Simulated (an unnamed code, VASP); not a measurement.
Si13O24: VASP beside the unnamed code

```
Si O
1.0
    -2.45828    4.25786    5.43163
     4.91656    0.00000    5.43163
     4.91656    8.51573    0.00000
Si O
13 24
Direct
  0.42199 0.94932 0.03173
  0.01687 0.01570 0.26500
  0.13060 0.58033 0.94164
  0.41458 0.89205 0.54093
  0.00640 0.99836 0.76809
  0.06706 0.59659 0.44988
  0.89164 0.45835 0.26083
  0.49435 0.47159 0.47970
  0.61807 0.07119 0.20792
  0.88577 0.44617 0.78312
  0.49710 0.50183 0.05295
  0.60930 0.04220 0.69350
  0.44407 0.46311 0.78625
  0.58306 0.01936 0.07204
  0.60174 0.31084 0.16716
  0.19674 0.04333 0.11490
  0.28820 0.46149 0.06400
  0.94315 0.21593 0.32213
  0.92936 0.53327 0.08375
  0.58171 0.88989 0.61512
  0.59383 0.24881 0.56177
  0.19403 0.00192 0.61920
  0.28796 0.45918 0.46321
  0.93227 0.20753 0.81456
  0.89972 0.54812 0.60651
  0.01463 0.54401 0.32470
  0.08369 0.82798 0.40021
  0.65351 0.54926 0.33008
  0.84086 0.96585 0.22729
  0.43333 0.64439 0.57695
  0.45729 0.99567 0.36339
  0.04260 0.50965 0.82882
  0.06890 0.82847 0.90954
  0.64049 0.52404 0.87246
  0.82789 0.96131 0.72412
  0.46447 0.70845 0.09043
  0.44020 0.02367 0.85309
```

Alike in both runs: functional PBE; k mesh 1 × 1 × 1; occupations fermi-dirac, width 0.05 eV; no spin polarisation.

The unnamed code relaxed the structure, and its values are those at the end. VASP's run is a single point on that final structure, the one shown.

|  | VASP | unnamed code |
| --- | --- | --- |
| version | VASP 6.6.1 | unnamed code |
| potentials or method | VASP PAW PBE potentials, release 64 (Si, O) | scalar-relativistic, plane waves, PAW |
| plane-wave cutoff (eV) | 520 | 420 |
| valence electrons in the cell | 196 | 196 |

```csv
,VASP,unnamed code,unnamed code less VASP
rms of the force components (eV/Å),0.034,0.033,-0.0008
```

With one functional, cell and mesh, what is left measures potentials, basis and numerics.

Time and hardware:

|  | VASP | unnamed code |
| --- | --- | --- |
| wall time | not given | 63 s |
| run on | 1 core | 1 thread |
| processor | Intel Xeon Platinum 8259CL (Skylake/Cascade Lake) | Arm Neoverse V1 |
| launch command | `mpirun -np 1 vasp_gam > vasp.out` | `dft run input.yaml --threads 1 --pin off --max-ram 3072MiB --backend cpu --events-out ev --progress --plain --runs-dir out` |

Each time is that of a single run on a host shared with other jobs, which can slow it. The unnamed code's time covers its whole relaxation, of 13 steps. The unnamed code was a development build. These times show the scale of the cost.
